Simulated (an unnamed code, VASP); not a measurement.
**Be2SO3: VASP beside the unnamed code**

```
Be S O
1.0
     5.14454    0.00000    0.00000
    -2.57227    4.45530    0.00000
     0.00000    0.00000    3.12794
Be S O
2 1 3
Cartesian
  0.0000 2.9702 1.5640
  2.5723 1.4851 1.5640
  0.0000 0.0000 1.5640
  2.5723 0.0000 1.5640
  -1.2861 2.2277 1.5640
  1.2861 2.2277 1.5640
```

Alike in both runs: functional PBE; k mesh 6 × 6 × 4; occupations gaussian, width 0.1 eV; no spin polarisation.

The unnamed code relaxed the structure, and its values are those at the end. VASP's run is a single point on that final structure, the one shown.

|  | VASP | unnamed code |
| --- | --- | --- |
| version | VASP 6.6.1 | unnamed code |
| potentials or method | VASP PAW PBE potentials, release 64 (Be, S, O) | scalar-relativistic, plane waves, PAW |
| plane-wave cutoff (eV) | 520 | 420 |
| valence electrons in the cell | 28 | 28 |

|  | VASP | unnamed code | unnamed code less VASP |
| --- | --- | --- | --- |
| gap on the k mesh at the Fermi level (eV) | none | none | - |
| pressure (GPa) | -0.2 | 0.0 | +0.19 |

A gap of «none» marks a metal or a gap that the smearing closes.

The k mesh is coarse, so the values compare programs but aren't converged.

Time and hardware:

|  | VASP | unnamed code |
| --- | --- | --- |
| wall time | not given | 58 s |
| run on | 1 core | 1 thread |
| processor | Intel Xeon 6975P-C (Granite Rapids) | Intel Xeon at 2.5 GHz (Skylake/Cascade Lake) |
| launch command | `mpirun -np 1 vasp_std > vasp.out` | `dft run input.yaml --threads 1 --pin off --max-ram 2560MiB --backend cpu --events-out ev --progress --plain --runs-dir out` |

Each run was timed once on a host shared with other jobs, which can slow it. The unnamed code's time covers its whole relaxation, of 15 steps. The unnamed code was a development build. These times show the scale of the cost.
